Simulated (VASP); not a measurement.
# ZnS (Pm-3m) in VASP: single point with PBEsol

Aim: the single point of ZnS with PBEsol.

Everything below comes from runs of VASP 6.6.1. Logs are shortened: lines on timing, memory, paths and dates and some standing lists are left out, and cuts for length are marked.

## 1. The cell of the first run

The structure is cubic, space group Pm-3m (No. 221). Conventional cell: a = 3.279 Å, b = 3.279 Å, c = 3.279 Å, α = 90.00°, β = 90.00°, γ = 90.00°. Within 3.7 Å of S (site symmetry m-3m) lie 8 Zn at 2.84 Å and 6 S at 3.28 Å. Within 3.7 Å of Zn (site symmetry m-3m) lie 8 S at 2.84 Å and 6 Zn at 3.28 Å.

## 2. Single point, PBEsol

Input file POSCAR:

```
ZnS
1.0
    3.2787670000      0.0000000000      0.0000000000
    0.0000000000      3.2787670000      0.0000000000
    0.0000000000      0.0000000000      3.2787670000
S Zn
1 1
Direct
    0.0000000000      0.0000000000      0.0000000000
    0.5000000000      0.5000000000      0.5000000000
```

Input file INCAR.step1:

```
PREC = Accurate
ENCUT = 400
EDIFF = 1E-6
ISMEAR = 0
SIGMA = 0.0101
LREAL = F
LASPH = T
NELM = 120
ALGO = Normal
ISIF = 2
LWAVE = F
LCHARG = T
GGA = PS
NBANDS = 16
GGA_COMPAT = F
NEDOS = 2001
LORBIT = 11
```

Input file KPOINTS.step1:

```
Automatic mesh
0
Gamma
  10 10 10
```

Input file INCAR.step2:

```
PREC = Accurate
ENCUT = 400
EDIFF = 1E-6
ISMEAR = -5
SIGMA = 0.0101
LREAL = F
LASPH = T
NELM = 120
ALGO = Normal
ISIF = 2
LWAVE = F
LCHARG = F
GGA = PS
LORBIT = 11
NEDOS = 1001
ICHARG = 11
GGA_COMPAT = F
```

Input file KPOINTS.step2:

```
Automatic mesh
0
Gamma
  15 15 15
```

Potentials or basis: VASP PAW PBE potentials, release 64 (S, Zn).

Command:

```sh
> cat potpaw_PBE.64/S/POTCAR potpaw_PBE.64/Zn/POTCAR > POTCAR
> cp INCAR.step1 INCAR
> cp KPOINTS.step1 KPOINTS
> mpirun -np 1 vasp_std > vasp.out
> cp INCAR.step2 INCAR
> cp KPOINTS.step2 KPOINTS
> mpirun -np 1 vasp_std > vasp.out
```

OUTCAR:

```text
PREC = Accurate
   ENCUT = 400
   EDIFF = 1E-6
   ISMEAR = -5
   LREAL = F
   LASPH = T
   NELM = 120
   ISIF = 2
   GGA = PS
   LORBIT = 11
   ICHARG = 11

 ion  position               nearest neighbor table
   1  0.000  0.000  0.000-   2 2.84   2 2.84   2 2.84   2 2.84   2 2.84   2 2.84   2 2.84   2 2.84

   2  0.500  0.500  0.500-   1 2.84   1 2.84   1 2.84   1 2.84   1 2.84   1 2.84   1 2.84   1 2.84

  LATTYP: Found a simple cubic cell.
 ALAT       =     3.2787670000

  Lattice vectors:

 A1 = (   3.2787670000,   0.0000000000,   0.0000000000)
 A2 = (   0.0000000000,   3.2787670000,   0.0000000000)
 A3 = (   0.0000000000,   0.0000000000,   3.2787670000)

Analysis of symmetry for initial positions (statically):
=====================================================================
 Subroutine PRICEL returns:
 Original cell was already a primitive cell.

 Routine SETGRP: Setting up the symmetry group for a
 simple cubic supercell.

 Subroutine GETGRP returns: Found 48 space group operations
 (whereof 48 operations were pure point group operations)
 out of a pool of 48 trial point group operations.

The static configuration has the point symmetry O_h .

Analysis of symmetry for dynamics (positions and initial velocities):
=====================================================================
 Subroutine PRICEL returns:
 Original cell was already a primitive cell.

 Routine SETGRP: Setting up the symmetry group for a
 simple cubic supercell.

 Subroutine GETGRP returns: Found 48 space group operations
 (whereof 48 operations were pure point group operations)
 out of a pool of 48 trial point group operations.

The dynamic configuration has the point symmetry O_h .

 Subroutine INISYM returns: Found 48 space group operations
 (whereof 48 operations are pure point group operations),
 and found     1 'primitive' translations

----------------------------------------------------------------------------------------

                                     Primitive cell

  volume of cell :      35.2478

  direct lattice vectors                    reciprocal lattice vectors
     3.278767000  0.000000000  0.000000000     0.304992700  0.000000000  0.000000000
     0.000000000  3.278767000  0.000000000     0.000000000  0.304992700  0.000000000
     0.000000000  0.000000000  3.278767000     0.000000000  0.000000000  0.304992700

  length of vectors
     3.278767000  3.278767000  3.278767000     0.304992700  0.304992700  0.304992700

  position of ions in fractional coordinates (direct lattice)
     0.000000000  0.000000000  0.000000000
     0.500000000  0.500000000  0.500000000

  ion indices of the primitive-cell ions
   primitive index   ion index
                 1           1
                 2           2

----------------------------------------------------------------------------------------

 KPOINTS: Automatic mesh

Automatic generation of k-mesh.
 Grid dimensions read from file:
 generate k-points for:   15   15   15

 Generating k-lattice:

  Cartesian coordinates                     Fractional coordinates (reciprocal lattice)
     0.020332847  0.000000000  0.000000000     0.066666667  0.000000000  0.000000000
     0.000000000  0.020332847  0.000000000     0.000000000  0.066666667  0.000000000
     0.000000000  0.000000000  0.020332847     0.000000000  0.000000000  0.066666667

  Length of vectors
     0.020332847  0.020332847  0.020332847

  Shift w.r.t. Gamma in fractional coordinates (k-lattice)
     0.000000000  0.000000000  0.000000000

 TETIRR: Found   1667 inequivalent tetrahedra from    20250

 Subroutine IBZKPT returns following result:
 ===========================================

 Found    120 irreducible k-points:

 Following reciprocal coordinates:
            Coordinates               Weight
  0.000000  0.000000  0.000000      1.000000
  0.066667  0.000000  0.000000      6.000000
  0.133333  0.000000  0.000000      6.000000
  0.200000  0.000000  0.000000      6.000000
  0.266667  0.000000  0.000000      6.000000
  0.333333  0.000000  0.000000      6.000000
[... 16 lines left out ...]
  0.266667  0.200000  0.000000     24.000000
  0.333333  0.200000  0.000000     24.000000
 [... further k-points ...]
   k-points           NKPTS =    120   k-points in BZ     NKDIM =    120   number of bands    NBANDS=     13
   number of dos      NEDOS =   1001   number of ions     NIONS =      2
   total plane-waves  NPLWV =  13824
   dimension x,y,z NGX =    24 NGY =   24 NGZ =   24
   dimension x,y,z NGXF=    48 NGYF=   48 NGZF=   48
   ions per type =               1   1
   NGX,Y,Z   is equivalent  to a cutoff of  12.17, 12.17, 12.17 a.u.
   NGXF,Y,Z  is equivalent  to a cutoff of  24.34, 24.34, 24.34 a.u.
 SYSTEM =  unknown system
   PREC   = accura    normal or accurate (medium, high low for compatibility)
   ISTART =      0    job   : 0-new  1-cont  2-samecut
   ICHARG =     11    charge: 1-file 2-atom 10-const
   ISPIN  =      1    spin polarized calculation?
   LNONCOLLINEAR =      F non collinear calculations
   LSORBIT =      F    spin-orbit coupling
   LASPH  =      T    aspherical Exc in radial PAW
   ENCUT  =  400.0 eV  29.40 Ry    5.42 a.u.   5.35  5.35  5.35*2*pi/ulx,y,z
   NELM   =    120;   NELMIN=  2; NELMDL=  0     # of ELM steps
   EDIFF  = 0.1E-05   stopping-criterion for ELM
   LREAL  =      F    real-space projection
   EDIFFG = 0.1E-04   stopping-criterion for IOM
   NSW    =      0    number of steps for IOM
   IBRION =     -1    ionic relax: 0-MD 1-quasi-New 2-CG
   NFREE  =      0    steps in history (QN), initial steepest desc. (CG)
   ISIF   =      2    stress and relaxation
   ISYM   =      2    0-nonsym 1-usesym 2-fastsym
   POTIM  = 0.5000    time-step for ionic-motion
   TEBEG  =    0.0;   TEEND  =   0.0 temperature during run
   PSTRESS=    0.0 pullay stress
   NELECT =      18.0000    total number of electrons
   NUPDOWN=      -1.0000    fix difference up-down
   EMIN   =  10.00;   EMAX   =-10.00  energy-range for DOS
   EFERMI =   0.00;   METHOD = LEGACY
   ISMEAR =    -5;   SIGMA  =   0.01  broadening in eV -4-tet -1-fermi 0-gaus
   EFERMI_NEDOS =   21; number of points for ismear=-14 and -15
   IALGO  =     38    algorithm
   IMIX   =      4    mixing-type and parameters
     AMIX     =   0.40;   BMIX     =  1.00
     AMIX_MAG =   1.60;   BMIX_MAG =  1.00
  volume/ion in A,a.u.               =      17.62       118.93
  Fermi-wavevector in a.u.,A,eV,Ry     =   1.308544  2.472790 23.297097  1.712288
  Thomas-Fermi vector in A             =   2.439204
   LORBIT       =     11    0 simple, 1 ext, 2 COOP (PROOUT), +10 PAW based schemes
   GGA     = PS    functional components
   LHFCALC =     F    Hartree Fock is set to
   AEXX    =    0.0000 exact exchange contribution
   IVDW    =     0    specifies the selected vdW correction
   LEPSILON=     F    determine dielectric tensor
   LRPA    =     F    only Hartree local field effects (RPA)
 non-spin polarized calculation
 Fermi weights with tetrahedron method with Bloechl corrections
  energy-cutoff  :      400.00
  volume of cell :       35.25
 maximum number of plane-waves:       657
 NGX is ok and might be reduce to    24

 number of electron      17.9999977 magnetization

 Free energy of the ion-electron system (eV)
  ---------------------------------------------------
  ext. energy  EPLUGINS =         0.00000000
  ---------------------------------------------------
  free energy    TOTEN  =        -5.63255269 eV

  energy without entropy =       -5.63255269  energy(sigma->0) =       -5.63255269

 E-fermi :   3.7216     XC(G=0): -10.8114

 val. band max:        3.8101959342   @ k =   0.4667   0.0000   0.0000
 cond. band min:       3.5204409229   @ k =   0.0667   0.0000   0.0000
 fundamental gap:     -0.2897550113
 Fermi energy:         3.7216177871

 k-point     1 :       0.0000    0.0000    0.0000
  band No.  band energies     occupation
      1     -10.0580      2.00000
      2      -3.1429      2.00000
      3      -3.1429      2.00000
      4      -2.8186      2.00000
      5      -2.8186      2.00000
      6      -2.8186      2.00000
      7       2.6303      2.00000
      8       2.6303      2.00000
      9       2.6303      2.00000
     10       2.7771      2.53124
     11       9.9896      0.00000
     12       9.9896      0.00000
     13      15.0913      0.00000

 k-point     2 :       0.0667    0.0000    0.0000
  band No.  band energies     occupation
      1     -10.0175      2.00000
      2      -3.1407      2.00000
      3      -3.1378      2.00000
      4      -2.8273      2.00000
      5      -2.8273      2.00000
      6      -2.8180      2.00000
      7       1.7620      2.00000
      8       2.6734      2.00000
      9       2.6734      2.00000
     10       3.5204      0.92598
     11      10.0324      0.00000
     12      10.1956      0.00000
     13      14.8280      0.00000

 k-point     3 :       0.1333    0.0000    0.0000
  band No.  band energies     occupation
      1      -9.8988      2.00000
      2      -3.1347      2.00000
      3      -3.1264      2.00000
      4      -2.8510      2.00000
      5      -2.8510      2.00000
      6      -2.8164      2.00000
      7       0.7678      2.00000
      8       2.7982      2.00000
      9       2.7982      2.00000
     10       4.1917     -0.00505
     11      10.1596      0.00000
     12      10.6687      0.00000
     13      14.1007      0.00000
[... 305 lines left out ...]
 k-point    23 :       0.2667    0.2000    0.0000
  band No.  band energies     occupation
      1      -9.1626      2.00000
      2      -3.1484      2.00000
      3      -3.0317      2.00000
      4      -2.9513      2.00000
      5      -2.9099      2.00000
      6      -2.8546      2.00000
      7      -0.7646      2.00000
      8       0.9888      2.00000
      9       3.4665      2.00330
     10       6.4288      0.00000
     11       8.9381      0.00000
     12      11.8765      0.00000
     13      12.5292      0.00000

 k-point    24 :       0.3333    0.2000    0.0000
  band No.  band energies     occupation
      1      -8.9235      2.00000
      2      -3.1976      2.00000
      3      -3.0282      2.00000
      4      -2.9465      2.00000
      5      -2.9367      2.00000
      6      -2.8503      2.00000
      7      -1.3687      2.00000
      8       1.2057      2.00000
      9       3.6583      1.91106
     10       6.3381      0.00000
     11       8.6346      0.00000
     12      11.7629      0.00000
     13      12.0864      0.00000

 [... further k-points ...]

------------------------ aborting loop because EDIFF is reached ----------------------------------------

  FORCE on cell =-STRESS in cart. coord.  units (eV):
  Direction    XX          YY          ZZ          XY          YZ          ZX
  --------------------------------------------------------------------------------------
  -------------------------------------------------------------------------------------
  Total       -1.9915360     -1.9915360     -1.9915360     -0.0000000     -0.0000000     -0.0000000
  in kB      -90.5246955    -90.5246955    -90.5246955     -0.0000000     -0.0000000     -0.0000000
  external PRESSURE =     -90.5246955 kB  Pullay stress =       0.0000000 kB

 VOLUME and BASIS-vectors are now :
 -----------------------------------------------------------------------------
  energy-cutoff  :      400.00
  volume of cell :       35.25
      direct lattice vectors                 reciprocal lattice vectors
     3.278767000  0.000000000  0.000000000     0.304992700  0.000000000  0.000000000
     0.000000000  3.278767000  0.000000000     0.000000000  0.304992700  0.000000000
     0.000000000  0.000000000  3.278767000     0.000000000  0.000000000  0.304992700

 POSITION                                       TOTAL-FORCE (eV/Angst)
 -----------------------------------------------------------------------------------
      0.00000      0.00000      0.00000         0.000000      0.000000      0.000000
      1.63938      1.63938      1.63938         0.000000      0.000000      0.000000
 -----------------------------------------------------------------------------------
    total drift:                                0.000000      0.000000     -0.000000

  FREE ENERGIE OF THE ION-ELECTRON SYSTEM (eV)
  ---------------------------------------------------
  free  energy   TOTEN  =        -5.6325526926 eV

  energy  without entropy=       -5.6325526926  energy(sigma->0) =       -5.63255269

 total charge

# of ion       s       p       d       tot
------------------------------------------
    1        1.376   2.218   0.000   3.594
    2        0.471   0.239   9.785  10.494
--------------------------------------------------
tot          1.847   2.457   9.785  14.088
```

It took 27 s on 1 thread of AMD EPYC 7R43 (Zen 3), shared host; peak memory 0.13 GiB.

What came out:

* Valence electrons inside the program's atomic spheres: S 3.59; Zn 10.49

Levels at points of the mesh, in eV from the Fermi level:
```
           k point  band 5  band 6  band 7  band 8  band 9  band 10  band 11  band 12  band 13
(0.00, 0.00, 0.00)   -6.54   -6.54   -1.09   -1.09   -1.09    -0.94     6.27     6.27    11.37
```

Caveat: the PAW data sets were made with another functional, which shifts forces and pressure a little.
